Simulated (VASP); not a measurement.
# P (Im-3m) in VASP: further runs, part 2 of 2

VASP 6.6.1. Earlier steps stand in the parts before.

### 4 Single point, PBEsol

INCAR reads:

```
SYSTEM = P
PREC = Accurate
ENCUT = 500
EDIFF = 1E-6
ISMEAR = -1
SIGMA = 0.03
LREAL = .FALSE.
LASPH = .TRUE.
NELM = 120
ALGO = Normal
ISIF = 2
LWAVE = .FALSE.
LCHARG = .TRUE.
GGA = PS
LELF = .TRUE.
LVHAR = .TRUE.
NBANDS = 8
GGA_COMPAT = .FALSE.
```

KPOINTS reads:

```
Automatic mesh
0
G
  16 16 16
  0 0 0
```

POSCAR reads:

```
P
1.0
   -1.5275947217      1.5275947217      1.5275947217
    1.5275947217     -1.5275947217      1.5275947217
    1.5275947217      1.5275947217     -1.5275947217
P
1
Direct
    0.0000000000      0.0000000000      0.0000000000
```

Potentials or basis: VASP PAW PBE potentials, release 64 (P).

Run with:

```
> cat potpaw_PBE.64/P/POTCAR > POTCAR
> mpirun -np 1 vasp_std > vasp.out
```

OUTCAR:

```text
SYSTEM = P
   PREC = Accurate
   ENCUT = 500
   EDIFF = 1E-6
   ISMEAR = -1
   LREAL = .FALSE.
   LASPH = .TRUE.
   NELM = 120
   ISIF = 2
   GGA = PS

 ion  position               nearest neighbor table
   1  0.000  0.000  0.000-

  LATTYP: Found a body centered cubic cell.
 ALAT       =     3.0551894434

  Lattice vectors:

 A1 = (  -1.5275947217,   1.5275947217,   1.5275947217)
 A2 = (   1.5275947217,  -1.5275947217,   1.5275947217)
 A3 = (   1.5275947217,   1.5275947217,  -1.5275947217)

Analysis of symmetry for initial positions (statically):
=====================================================================
 Subroutine PRICEL returns:
 Original cell was already a primitive cell.

 Routine SETGRP: Setting up the symmetry group for a
 body centered cubic supercell.

 Subroutine GETGRP returns: Found 48 space group operations
 (whereof 48 operations were pure point group operations)
 out of a pool of 48 trial point group operations.

The static configuration has the point symmetry O_h .

Analysis of symmetry for dynamics (positions and initial velocities):
=====================================================================
 Subroutine PRICEL returns:
 Original cell was already a primitive cell.

 Routine SETGRP: Setting up the symmetry group for a
 body centered cubic supercell.

 Subroutine GETGRP returns: Found 48 space group operations
 (whereof 48 operations were pure point group operations)
 out of a pool of 48 trial point group operations.

The dynamic configuration has the point symmetry O_h .

 Subroutine INISYM returns: Found 48 space group operations
 (whereof 48 operations are pure point group operations),
 and found     1 'primitive' translations

----------------------------------------------------------------------------------------

                                     Primitive cell

  volume of cell :      14.2588

  direct lattice vectors                    reciprocal lattice vectors
    -1.527594722  1.527594722  1.527594722     0.000000000  0.327311945  0.327311945
     1.527594722 -1.527594722  1.527594722     0.327311945  0.000000000  0.327311945
     1.527594722  1.527594722 -1.527594722     0.327311945  0.327311945  0.000000000

  length of vectors
     2.645871671  2.645871671  2.645871671     0.462888992  0.462888992  0.462888992

  position of ions in fractional coordinates (direct lattice)
     0.000000000  0.000000000  0.000000000

  ion indices of the primitive-cell ions
   primitive index   ion index
                 1           1

----------------------------------------------------------------------------------------

 KPOINTS: Automatic mesh

Automatic generation of k-mesh.
 Grid dimensions read from file:
 generate k-points for:   16   16   16

 Generating k-lattice:

  Cartesian coordinates                     Fractional coordinates (reciprocal lattice)
     0.000000000  0.020456997  0.020456997     0.062500000  0.000000000  0.000000000
     0.020456997  0.000000000  0.020456997     0.000000000  0.062500000  0.000000000
     0.020456997  0.020456997  0.000000000     0.000000000  0.000000000  0.062500000

  Length of vectors
     0.028930562  0.028930562  0.028930562

  Shift w.r.t. Gamma in fractional coordinates (k-lattice)
     0.000000000  0.000000000  0.000000000

 Subroutine IBZKPT returns following result:
 ===========================================

 Found    145 irreducible k-points:

 Following reciprocal coordinates:
            Coordinates               Weight
  0.000000  0.000000  0.000000      1.000000
  0.062500  0.000000  0.000000     12.000000
  0.125000  0.000000  0.000000     12.000000
  0.187500  0.000000  0.000000     12.000000
  0.250000  0.000000  0.000000     12.000000
  0.312500  0.000000  0.000000     12.000000
[... 16 lines left out ...]
  0.187500  0.187500  0.000000     24.000000
  0.250000  0.187500  0.000000     48.000000
 [... further k-points ...]
   k-points           NKPTS =    145   k-points in BZ     NKDIM =    145   number of bands    NBANDS=      8
   number of dos      NEDOS =    301   number of ions     NIONS =      1
   total plane-waves  NPLWV =   8000
   dimension x,y,z NGX =    20 NGY =   20 NGZ =   20
   dimension x,y,z NGXF=    40 NGYF=   40 NGZF=   40
   ions per type =               1
   NGX,Y,Z   is equivalent  to a cutoff of  12.57, 12.57, 12.57 a.u.
   NGXF,Y,Z  is equivalent  to a cutoff of  25.13, 25.13, 25.13 a.u.
 SYSTEM =  P
   PREC   = accura    normal or accurate (medium, high low for compatibility)
   ISTART =      0    job   : 0-new  1-cont  2-samecut
   ICHARG =      2    charge: 1-file 2-atom 10-const
   ISPIN  =      1    spin polarized calculation?
   LNONCOLLINEAR =      F non collinear calculations
   LSORBIT =      F    spin-orbit coupling
   LASPH  =      T    aspherical Exc in radial PAW
   ENCUT  =  500.0 eV  36.75 Ry    6.06 a.u.   4.82  4.82  4.82*2*pi/ulx,y,z
   NELM   =    120;   NELMIN=  2; NELMDL= -5     # of ELM steps
   EDIFF  = 0.1E-05   stopping-criterion for ELM
   LREAL  =      F    real-space projection
   EDIFFG = 0.1E-04   stopping-criterion for IOM
   NSW    =      0    number of steps for IOM
   IBRION =     -1    ionic relax: 0-MD 1-quasi-New 2-CG
   NFREE  =      0    steps in history (QN), initial steepest desc. (CG)
   ISIF   =      2    stress and relaxation
   ISYM   =      2    0-nonsym 1-usesym 2-fastsym
   POTIM  = 0.5000    time-step for ionic-motion
   TEBEG  =    0.0;   TEEND  =   0.0 temperature during run
   PSTRESS=    0.0 pullay stress
   NELECT =       5.0000    total number of electrons
   NUPDOWN=      -1.0000    fix difference up-down
   EMIN   =  10.00;   EMAX   =-10.00  energy-range for DOS
   EFERMI =   0.00;   METHOD = LEGACY
   ISMEAR =    -1;   SIGMA  =   0.03  broadening in eV -4-tet -1-fermi 0-gaus
   EFERMI_NEDOS =   21; number of points for ismear=-14 and -15
   IALGO  =     38    algorithm
   IMIX   =      4    mixing-type and parameters
     AMIX     =   0.40;   BMIX     =  1.00
     AMIX_MAG =   1.60;   BMIX_MAG =  1.00
  volume/ion in A,a.u.               =      14.26        96.22
  Fermi-wavevector in a.u.,A,eV,Ry     =   1.154436  2.181569 18.132803  1.332723
  Thomas-Fermi vector in A             =   2.291073
   LORBIT       =      0    0 simple, 1 ext, 2 COOP (PROOUT), +10 PAW based schemes
   GGA     = PS    functional components
   LHFCALC =     F    Hartree Fock is set to
   AEXX    =    0.0000 exact exchange contribution
   IVDW    =     0    specifies the selected vdW correction
   LEPSILON=     F    determine dielectric tensor
   LRPA    =     F    only Hartree local field effects (RPA)
 non-spin polarized calculation
  energy-cutoff  :      500.00
  volume of cell :       14.26
 maximum number of plane-waves:       372
   NGX =  9   NGY =  9   NGZ =  9

 number of electron       5.0000002 magnetization

 Free energy of the ion-electron system (eV)
  ---------------------------------------------------
  ext. energy  EPLUGINS =         0.00000000
  ---------------------------------------------------
  free energy    TOTEN  =        -5.20998745 eV

  energy without entropy =       -5.20827443  energy(sigma->0) =       -5.20913094

 E-fermi :   9.9047     XC(G=0): -11.6285

 val. band max:        9.8902717191   @ k =  -0.3750   0.4375   0.1250
 cond. band min:       9.9254902574   @ k =  -0.3125   0.3125   0.2500
 fundamental gap:      0.0352185383
 Fermi energy:         9.9047223916

 k-point     1 :       0.0000    0.0000    0.0000
  band No.  band energies     occupation
      1      -6.5122      2.00000
      2      17.0902      0.00000
      3      17.0902      0.00000
      4      17.0902      0.00000
      5      21.9569      0.00000
      6      21.9569      0.00000
      7      21.9569      0.00000
      8      25.8510      0.00000
[... 243 lines left out ...]
 k-point    24 :       0.2500    0.1875    0.0000
  band No.  band energies     occupation
      1      -2.2524      2.00000
      2       6.7614      2.00000
      3       9.0982      2.00000
      4      13.8172      0.00000
      5      19.9109      0.00000
      6      22.0146      0.00000
      7      25.9251      0.00000
      8      27.9900      0.00000

 [... further k-points ...]

------------------------ aborting loop because EDIFF is reached ----------------------------------------

  FORCE on cell =-STRESS in cart. coord.  units (eV):
  Direction    XX          YY          ZZ          XY          YZ          ZX
  --------------------------------------------------------------------------------------
  -------------------------------------------------------------------------------------
  Total       -0.3435666     -0.3435666     -0.3435666      0.0000000      0.0000000     -0.0000000
  in kB      -38.6044233    -38.6044233    -38.6044233      0.0000000      0.0000000     -0.0000000
  external PRESSURE =     -38.6044233 kB  Pullay stress =       0.0000000 kB

 VOLUME and BASIS-vectors are now :
 -----------------------------------------------------------------------------
  energy-cutoff  :      500.00
  volume of cell :       14.26
      direct lattice vectors                 reciprocal lattice vectors
    -1.527594722  1.527594722  1.527594722     0.000000000  0.327311945  0.327311945
     1.527594722 -1.527594722  1.527594722     0.327311945  0.000000000  0.327311945
     1.527594722  1.527594722 -1.527594722     0.327311945  0.327311945  0.000000000

 POSITION                                       TOTAL-FORCE (eV/Angst)
 -----------------------------------------------------------------------------------
      0.00000      0.00000      0.00000         0.000000      0.000000     -0.000000
 -----------------------------------------------------------------------------------
    total drift:                                0.000000      0.000000     -0.000000

  FREE ENERGIE OF THE ION-ELECTRON SYSTEM (eV)
  ---------------------------------------------------
  free  energy   TOTEN  =        -5.2099874497 eV

  energy  without entropy=       -5.2082744332  energy(sigma->0) =       -5.20913094
```

OSZICAR:

```text
N       E                     dE             d eps       ncg     rms          rms(c)
DAV:   1    -0.419294432183E+00   -0.41929E+00   -0.20830E+03  2400   0.437E+02
DAV:   2    -0.518228690615E+01   -0.47630E+01   -0.45448E+01  3552   0.453E+01
DAV:   3    -0.522009370701E+01   -0.37807E-01   -0.37632E-01  2560   0.445E+00
DAV:   4    -0.522013836553E+01   -0.44659E-04   -0.44658E-04  3888   0.164E-01
DAV:   5    -0.522013837393E+01   -0.83991E-08   -0.89741E-08  2576   0.127E-03    0.399E+00
DAV:   6    -0.521293989937E+01    0.71985E-02   -0.50907E-03  2496   0.358E-01    0.230E+00
DAV:   7    -0.520999662113E+01    0.29433E-02   -0.83115E-03  2608   0.460E-01    0.107E-01
DAV:   8    -0.520998742428E+01    0.91968E-05   -0.65828E-05  3184   0.531E-02    0.176E-02
DAV:   9    -0.520998744970E+01   -0.25414E-07   -0.56277E-07  3120   0.626E-03
   1 F= -.52099874E+01 E0= -.52091309E+01  d E =-.171302E-02
```

It took 9.6 s on 1 thread of Intel Xeon 8481C, shared host; peak memory 0.13 GiB.

What came out:

```
Free energy            : -5.2100 eV
Pressure               : -3.9 GPa
Band gap on the k mesh : zero (an odd number of electrons rules out a gap without spin polarisation)
```

Levels at points of the mesh, in eV from the Fermi level:
```tsv
k point	band 1	band 2	band 3	band 4	band 5	band 6	band 7	band 8
(0.00, 0.00, 0.00)	-16.42	7.19	7.19	7.19	12.05	12.05	12.05	15.95
(0.50, 0.00, 0.00)	-9.95	-7.87	2.47	5.27	7.39	8.21	19.47	19.50
(0.50, 0.50, 0.50)	-4.15	-2.59	-2.59	-2.59	2.37	2.37	23.65	23.65
```

Caveat: the cell stands under tension; the PAW data sets were made with another functional, which shifts forces and pressure a little; an odd number of electrons without spin polarisation forces a metal; a magnetic or distorted state may lie lower.

### 5 Summary

```tsv
level	potentials or basis	k mesh	gap on the mesh (eV)	pressure (GPa)
LDA	VASP PAW LDA potentials, release 64 (P)	24 × 24 × 24	none	-5.1
PBE	VASP PAW PBE potentials, release 64 (P)	16 × 16 × 16	none	-0.2
PBEsol	VASP PAW PBE potentials, release 64 (P)	16 × 16 × 16	none	-3.9
```

Alike in all rows: task single point; no spin polarisation; cell as given; cutoff (eV) 500; smearing fermi-dirac 0.03 eV.

Caveats: an odd number of electrons without spin polarisation forces a metal; a magnetic or distorted state may lie lower; the cell stands under tension (at least some runs); the PAW data sets were made with another functional, which shifts forces and pressure a little (at least some runs).

Total energies depend on the potentials used, so only differences within one code and one set of settings carry meaning.

The gap in the log of VASP goes by the Fermi energy; the results here count the filled bands.